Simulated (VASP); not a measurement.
# Fe (P6_3/mmc) in VASP: relaxation of cell and atoms with PBE

Aim: the relaxation of cell and atoms of Fe with PBE.

Program: VASP 6.6.1. These are calculated values, not measurements. Logs are shortened: lines on timing, memory, paths and dates and some standing lists are left out, and cuts for length are marked.

### 1 The cell of the first run

The structure is hexagonal, space group P6_3/mmc (No. 194). The conventional cell has a = 2.512 Å, b = 2.512 Å, c = 4.046 Å, α = 90.00°, β = 90.00°, γ = 120.00°. Within 3.3 Å of Fe (site symmetry -6m2) lie 12 Fe at 2.49 to 2.51 Å.

This isn't the form of Fe at room conditions, which is bcc.

### 2 Relaxation of cell and atoms, PBE

Contents of INCAR:

```
SYSTEM = Fe
PREC = Accurate
ENCUT = 600
EDIFF = 1E-7
ISMEAR = -1
SIGMA = 0.1
LREAL = .False.
LASPH = .True.
NELM = 120
ALGO = Normal
ISIF = 3
LWAVE = .False.
LCHARG = .False.
GGA = PE
IBRION = 2
NSW = 80
EDIFFG = -0.01
GGA_COMPAT = .False.
NELMIN = 4
```

Contents of KPOINTS:

```
regular mesh
0
Gamma
  6 6 4
  0 0 0
```

Contents of POSCAR:

```
Fe
1.0
    1.2557558180     -2.1750328787      0.0000000000
    1.2557558180      2.1750328787      0.0000000000
    0.0000000000      0.0000000000      4.0456540052
Fe
2
Direct
    0.3333333333      0.6666666667      0.2500000000
    0.6666666667      0.3333333333      0.7500000000
```

Potentials or basis: VASP PAW PBE potentials, release 64 (Fe).

Command:

```console
> cat potpaw_PBE.64/Fe/POTCAR > POTCAR
> mpirun -np 1 vasp_std > vasp.out
```

OUTCAR:

```text
SYSTEM = Fe
   PREC = Accurate
   ENCUT = 600
   EDIFF = 1E-7
   ISMEAR = -1
   LREAL = .False.
   LASPH = .True.
   NELM = 120
   ISIF = 3
   GGA = PE
   IBRION = 2
   NSW = 80
   EDIFFG = -0.01
   NELMIN = 4

 ion  position               nearest neighbor table
   1  0.333  0.667  0.250-   2 2.49   2 2.49   2 2.49   2 2.49   2 2.49   2 2.49
   2  0.667  0.333  0.750-   1 2.49   1 2.49   1 2.49   1 2.49   1 2.49   1 2.49

  LATTYP: Found a hexagonal cell.
 ALAT       =     2.5115116360
 C/A-ratio  =     1.6108442211

  Lattice vectors:

 A1 = (   1.2557558180,  -2.1750328787,   0.0000000000)
 A2 = (   1.2557558180,   2.1750328787,   0.0000000000)
 A3 = (   0.0000000000,   0.0000000000,   4.0456540052)

Analysis of symmetry for initial positions (statically):
=====================================================================
 Subroutine PRICEL returns:
 Original cell was already a primitive cell.

 Routine SETGRP: Setting up the symmetry group for a
 hexagonal supercell.

 Subroutine GETGRP returns: Found 24 space group operations
 (whereof 12 operations were pure point group operations)
 out of a pool of 24 trial point group operations.

The static configuration has the point symmetry D_3d.
 The point group associated with its full space group is D_6h.

Analysis of symmetry for dynamics (positions and initial velocities):
=====================================================================
 Subroutine PRICEL returns:
 Original cell was already a primitive cell.

 Routine SETGRP: Setting up the symmetry group for a
 hexagonal supercell.

 Subroutine GETGRP returns: Found 24 space group operations
 (whereof 12 operations were pure point group operations)
 out of a pool of 24 trial point group operations.

The dynamic configuration has the point symmetry D_3d.
 The point group associated with its full space group is D_6h.

 Subroutine INISYM returns: Found 24 space group operations
 (whereof 12 operations are pure point group operations),
 and found     1 'primitive' translations

----------------------------------------------------------------------------------------

                                     Primitive cell

  volume of cell :      22.0999

  direct lattice vectors                    reciprocal lattice vectors
     1.255755818 -2.175032879  0.000000000     0.398166581 -0.229881582  0.000000000
     1.255755818  2.175032879  0.000000000     0.398166581  0.229881582  0.000000000
     0.000000000  0.000000000  4.045654005     0.000000000  0.000000000  0.247178824

  length of vectors
     2.511511636  2.511511636  4.045654005     0.459763165  0.459763165  0.247178824

  position of ions in fractional coordinates (direct lattice)
     0.333333333  0.666666667  0.250000000
     0.666666667  0.333333333  0.750000000

  ion indices of the primitive-cell ions
   primitive index   ion index
                 1           1
                 2           2

----------------------------------------------------------------------------------------

 KPOINTS: regular mesh

Automatic generation of k-mesh.
 Grid dimensions read from file:
 generate k-points for:    6    6    4

 Generating k-lattice:

  Cartesian coordinates                     Fractional coordinates (reciprocal lattice)
     0.066361097 -0.038313597  0.000000000     0.166666667  0.000000000  0.000000000
     0.066361097  0.038313597  0.000000000     0.000000000  0.166666667  0.000000000
     0.000000000  0.000000000  0.061794706     0.000000000  0.000000000  0.250000000

  Length of vectors
     0.076627194  0.076627194  0.061794706

  Shift w.r.t. Gamma in fractional coordinates (k-lattice)
     0.000000000  0.000000000  0.000000000

 Subroutine IBZKPT returns following result:
 ===========================================

 Found     21 irreducible k-points:

 Following reciprocal coordinates:
            Coordinates               Weight
  0.000000  0.000000  0.000000      1.000000
  0.166667 -0.000000  0.000000      6.000000
  0.333333  0.000000  0.000000      6.000000
  0.500000  0.000000  0.000000      3.000000
  0.166667  0.166667  0.000000      6.000000
  0.333333  0.166667  0.000000     12.000000
[... 13 lines left out ...]
  0.333333  0.166667  0.500000     12.000000
  0.333333  0.333333  0.500000      2.000000
   k-points           NKPTS =     21   k-points in BZ     NKDIM =     21   number of bands    NBANDS=     12
   number of dos      NEDOS =    301   number of ions     NIONS =      2
   total plane-waves  NPLWV =  12800
   dimension x,y,z NGX =    20 NGY =   20 NGZ =   32
   dimension x,y,z NGXF=    40 NGYF=   40 NGZF=   64
   ions per type =               2
   NGX,Y,Z   is equivalent  to a cutoff of  13.24, 13.24, 13.15 a.u.
   NGXF,Y,Z  is equivalent  to a cutoff of  26.48, 26.48, 26.30 a.u.
 SYSTEM =  Fe
   PREC   = accura    normal or accurate (medium, high low for compatibility)
   ISTART =      0    job   : 0-new  1-cont  2-samecut
   ICHARG =      2    charge: 1-file 2-atom 10-const
   ISPIN  =      1    spin polarized calculation?
   LNONCOLLINEAR =      F non collinear calculations
   LSORBIT =      F    spin-orbit coupling
   LASPH  =      T    aspherical Exc in radial PAW
   ENCUT  =  600.0 eV  44.10 Ry    6.64 a.u.   5.02  5.02  8.08*2*pi/ulx,y,z
   NELM   =    120;   NELMIN=  4; NELMDL= -5     # of ELM steps
   EDIFF  = 0.1E-06   stopping-criterion for ELM
   LREAL  =      F    real-space projection
   EDIFFG = -.1E-01   stopping-criterion for IOM
   NSW    =     80    number of steps for IOM
   IBRION =      2    ionic relax: 0-MD 1-quasi-New 2-CG
   NFREE  =      1    steps in history (QN), initial steepest desc. (CG)
   ISIF   =      3    stress and relaxation
   ISYM   =      2    0-nonsym 1-usesym 2-fastsym
   POTIM  = 0.5000    time-step for ionic-motion
   TEBEG  =    0.0;   TEEND  =   0.0 temperature during run
   PSTRESS=    0.0 pullay stress
   NELECT =      16.0000    total number of electrons
   NUPDOWN=      -1.0000    fix difference up-down
   EMIN   =  10.00;   EMAX   =-10.00  energy-range for DOS
   EFERMI =   0.00;   METHOD = LEGACY
   ISMEAR =    -1;   SIGMA  =   0.10  broadening in eV -4-tet -1-fermi 0-gaus
   EFERMI_NEDOS =   21; number of points for ismear=-14 and -15
   IALGO  =     38    algorithm
   IMIX   =      4    mixing-type and parameters
     AMIX     =   0.40;   BMIX     =  1.00
     AMIX_MAG =   1.60;   BMIX_MAG =  1.00
  volume/ion in A,a.u.               =      11.05        74.57
  Fermi-wavevector in a.u.,A,eV,Ry     =   1.470003  2.777903 29.400952  2.160909
  Thomas-Fermi vector in A             =   2.585312
   LORBIT       =      0    0 simple, 1 ext, 2 COOP (PROOUT), +10 PAW based schemes
   GGA     = PE    functional components
   LHFCALC =     F    Hartree Fock is set to
   AEXX    =    0.0000 exact exchange contribution
   IVDW    =     0    specifies the selected vdW correction
   LEPSILON=     F    determine dielectric tensor
   LRPA    =     F    only Hartree local field effects (RPA)
 conjugate gradient relaxation of ions
 non-spin polarized calculation
  energy-cutoff  :      600.00
  volume of cell :       22.10
 maximum number of plane-waves:       756
 NGX is ok and might be reduce to    20
   NGX =  9   NGY =  9   NGZ = 17

--------------------------------------- Ionic step        1  -------------------------------------------

 number of electron      16.0000002 magnetization

 Free energy of the ion-electron system (eV)
  ---------------------------------------------------
  ext. energy  EPLUGINS =         0.00000000
  ---------------------------------------------------
  free energy    TOTEN  =       -16.20945212 eV

  energy without entropy =      -16.08299865  energy(sigma->0) =      -16.14622538

------------------------ aborting loop because EDIFF is reached ----------------------------------------

  FORCE on cell =-STRESS in cart. coord.  units (eV):
  Direction    XX          YY          ZZ          XY          YZ          ZX
  --------------------------------------------------------------------------------------
  -------------------------------------------------------------------------------------
  Total       -2.1713592     -2.1713592     -3.3616832      0.0000000      0.0000000     -0.0000000
  in kB     -157.4173166   -157.4173166   -243.7123904      0.0000000      0.0000000     -0.0000000
  external PRESSURE =    -186.1823412 kB  Pullay stress =       0.0000000 kB

 VOLUME and BASIS-vectors are now :
 -----------------------------------------------------------------------------
  energy-cutoff  :      600.00
  volume of cell :       22.10
      direct lattice vectors                 reciprocal lattice vectors
     1.255755818 -2.175032879  0.000000000     0.398166581 -0.229881582  0.000000000
     1.255755818  2.175032879  0.000000000     0.398166581  0.229881582  0.000000000
     0.000000000  0.000000000  4.045654005     0.000000000  0.000000000  0.247178824
[... 253 lines left out ...]
 POSITION                                       TOTAL-FORCE (eV/Angst)
 -----------------------------------------------------------------------------------
      1.23408      0.71249      0.97001         0.000000     -0.000000      0.000000
      1.23408     -0.71249      2.91002        -0.000000      0.000000      0.000000
 -----------------------------------------------------------------------------------
    total drift:                                0.000000      0.000000     -0.000000

  FREE ENERGIE OF THE ION-ELECTRON SYSTEM (eV)
  ---------------------------------------------------
  free  energy   TOTEN  =       -16.3250789951 eV

  energy  without entropy=      -16.2139137396  energy(sigma->0) =      -16.26949637

--------------------------------------- Ionic step        9  -------------------------------------------

 number of electron      15.9999995 magnetization

 Free energy of the ion-electron system (eV)
  ---------------------------------------------------
  ext. energy  EPLUGINS =         0.00000000
  ---------------------------------------------------
  free energy    TOTEN  =       -16.32516407 eV

  energy without entropy =      -16.21431850  energy(sigma->0) =      -16.26974129

 E-fermi :   6.9953     XC(G=0): -13.7765

 val. band max:        6.9259691228   @ k =   0.3333   0.0000   0.2500
 cond. band min:       6.9984433828   @ k =   0.5000   0.0000   0.5000
 fundamental gap:      0.0724742600
 Fermi energy:         6.9953116614

 k-point     1 :       0.0000    0.0000    0.0000
  band No.  band energies     occupation
      1      -2.0193      2.00000
      2       1.9758      2.00000
      3       5.2520      2.00000
      4       5.2520      2.00000
      5       5.4186      2.00000
      6       5.7257      1.99999
      7       5.7257      1.99999
      8       6.0299      1.99987
      9       6.0299      1.99987
     10       7.5007      0.01269
     11       7.6087      0.00433
     12       7.6087      0.00433

 k-point     2 :       0.1667   -0.0000    0.0000
  band No.  band energies     occupation
      1      -1.0274      2.00000
      2       2.5443      2.00000
      3       4.5527      2.00000
      4       4.8698      2.00000
      5       5.4627      2.00000
      6       5.6930      2.00000
      7       5.8012      1.99999
      8       5.9889      1.99991
      9       6.0284      1.99987
     10       6.2004      1.99929
     11       7.7592      0.00096
     12      10.8974      0.00000
[... 305 lines left out ...]
 POSITION                                       TOTAL-FORCE (eV/Angst)
 -----------------------------------------------------------------------------------
      1.23329      0.71204      0.96914        -0.000000      0.000000     -0.000000
      1.23329     -0.71204      2.90741         0.000000     -0.000000      0.000000
 -----------------------------------------------------------------------------------
    total drift:                                0.000000      0.000000     -0.000000

  FREE ENERGIE OF THE ION-ELECTRON SYSTEM (eV)
  ---------------------------------------------------
  free  energy   TOTEN  =       -16.3251640675 eV

  energy  without entropy=      -16.2143185050  energy(sigma->0) =      -16.26974129

 reached required accuracy - stopping structural energy minimisation
```

It took 24 s on 1 thread of Intel Xeon 6975P-C (Granite Rapids), shared host; peak memory 0.14 GiB.

Results:

```yaml
Free_energy: -16.3252 eV
Relaxed_volume: 10.21 Å³/atom
Relaxed_cell: a = 2.467 Å, b = 2.467 Å, c = 3.877 Å, α = 90.00°, β = 90.00°, γ = 120.00°
Space_group_after_relaxing_to_0.1_Å: P6_3/mmc (No. 194)
Energy_gained_by_relaxing: 57.9 meV/atom
Ionic_steps: 9
Pressure_after_relaxing: 0.0 GPa
Band_gap_on_the_k_mesh: zero (bands 8 and 9 overlap by 1.66 eV)
```

Step by step:
| step | energy change (eV) | largest force (eV/Å) | pressure (GPa) | volume (Å³) |
| --- | --- | --- | --- | --- |
| 1 | 0.0000 | 0.0000 | -18.62 | 22.10 |
| 2 | 0.1445 | 0.0000 | 42.23 | 18.24 |
| 3 | -0.1129 | 0.0000 | -0.13 | 20.43 |
| 4 | -0.1130 | 0.0000 | 0.42 | 20.40 |
| 5 | -0.1130 | 0.0000 | 0.89 | 20.36 |
| 6 | -0.1155 | 0.0000 | 0.41 | 20.40 |
| 7 | -0.1157 | 0.0000 | 0.48 | 20.39 |
| 8 | -0.1156 | 0.0000 | -0.59 | 20.47 |
| 9 | -0.1157 | 0.0000 | 0.03 | 20.43 |

Final structure:
```
Fe
1.0
     1.23329   -2.13612    0.00000
     1.23329    2.13612    0.00000
     0.00000    0.00000    3.87655
Fe
2
Direct
  0.33333 0.66667 0.25000
  0.66667 0.33333 0.75000
```

Caveat: the k points lie up to 0.49 Å⁻¹ apart in the final cell, too coarse for converged energies and pressures of a metal; the run has no spin polarisation.
